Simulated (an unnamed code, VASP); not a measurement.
# BaTiO3 in VASP and in the unnamed code

File POSCAR:

```
BaTiO3
1.0
    2.8193782869      1.6423719920      2.2963980085
   -2.8265732902      1.6079329908      2.3294340357
   -0.0334225516     -3.2905616540      2.3412718630
Ba Ti O
1 1 3
Direct
    0.0026354493      0.0148621033      0.0353983570
    0.5181817518      0.5016307606      0.5229100921
    0.4831800789      0.4750976295      0.9688660862
    0.4779043671      0.9706272881      0.4676554668
    1.0205296430      0.4990537475      0.4955453533
```

INCAR.step1

```
  PREC = Accurate
  ENCUT = 520
  ISMEAR = 0
  SIGMA = 0.02
  LREAL = False
  LASPH = True
  NELM = 60
  NBANDS = 28
  GGA = PE
  ALGO = Normal
  EDIFF = 1E-4
  LWAVE = True
  LCHARG = False
```

The input INCAR.step2:

```
  PREC = Accurate
  ENCUT = 520
  EDIFF = 1E-6
  ISMEAR = 0
  SIGMA = 0.02
  LREAL = False
  LASPH = True
  NELM = 60
  ALGO = Normal
  ISIF = 2
  LWAVE = False
  LCHARG = True
  METAGGA = R2SCAN
  LMIXTAU = True
  LELF = True
  LVHAR = True
  NBANDS = 28
  ISTART = 1
```

Contents of KPOINTS:

```
regular mesh
0
Gamma
  6 6 6
```

Input for the unnamed code:

```yaml
crystal:
  lattice:
    - [2.8193782869, 1.642371992, 2.2963980085]
    - [-2.8265732902, 1.6079329908, 2.3294340357]
    - [-0.0334225516, -3.290561654, 2.341271863]
  atoms:
    - { symbol: Ba, position: [0.0026354493, 0.0148621033, 0.035398357] }
    - { symbol: Ti, position: [0.5181817518, 0.5016307606, 0.5229100921] }
    - { symbol: O, position: [0.4831800789, 0.4750976295, 0.9688660862] }
    - { symbol: O, position: [0.4779043671, 0.9706272881, 0.4676554668] }
    - { symbol: O, position: [1.020529643, 0.4990537475, 0.4955453533] }
basis:
  ecutwfc: 500
kpoints:
  mp_grid: { grid: [6, 6, 6] }
hamiltonian:
  xc: r2scan
scf:
  occupations: { method: gaussian, width: 0.02 }
output:
  forces: true
  stress: true
  eigenvalues: true
```

Change from the starting cell: all atoms moved at random (sigma 0.07 Å), cell strained at random (1 %).

Alike in both runs: task single point; functional r2SCAN; k mesh 6 × 6 × 6; occupations gaussian, width 0.02 eV; no spin polarisation.

```csv
,VASP,unnamed code
version,VASP 6.6.1,unnamed code
potentials or method,"VASP PAW PBE potentials, release 64 (Ba_sv, Ti_sv, O)","scalar-relativistic, plane waves, PAW"
plane-wave cutoff (eV),520,500
valence electrons in the cell,40,40
```

|  | VASP | unnamed code | unnamed code less VASP |
| --- | --- | --- | --- |
| gap on the k mesh at the Fermi level (eV) | 2.52 | 2.55 | +0.025 |
| least direct gap on the mesh (eV) | 2.89 | 2.88 | -0.015 |
| pressure (GPa) | 5.1 | 3.0 | -2.13 |
| traceless stress, the component that is largest in VASP (GPa) | -2.07 | -1.94 | +0.131 |
| rms of the force components (eV/Å) | 0.708 | 0.676 | -0.0321 |

VASP's potentials were made for PBE, not for r2SCAN. Atom by atom the forces differ by 0.081 eV/Å (rms over components).

Neither program's run includes spin-orbit coupling.

Run times:

- unnamed code: 44 s of wall time on 1 thread of an Intel Xeon Platinum 8259CL (Skylake/Cascade Lake), started by `dft run input.yaml --threads 1 --pin off --max-ram 2560MiB --backend cpu --events-out ev --progress --plain --runs-dir out`.

Each run was timed once on a shared host, so it is rough. A time includes anything else that the run computed. The unnamed code was a development build.
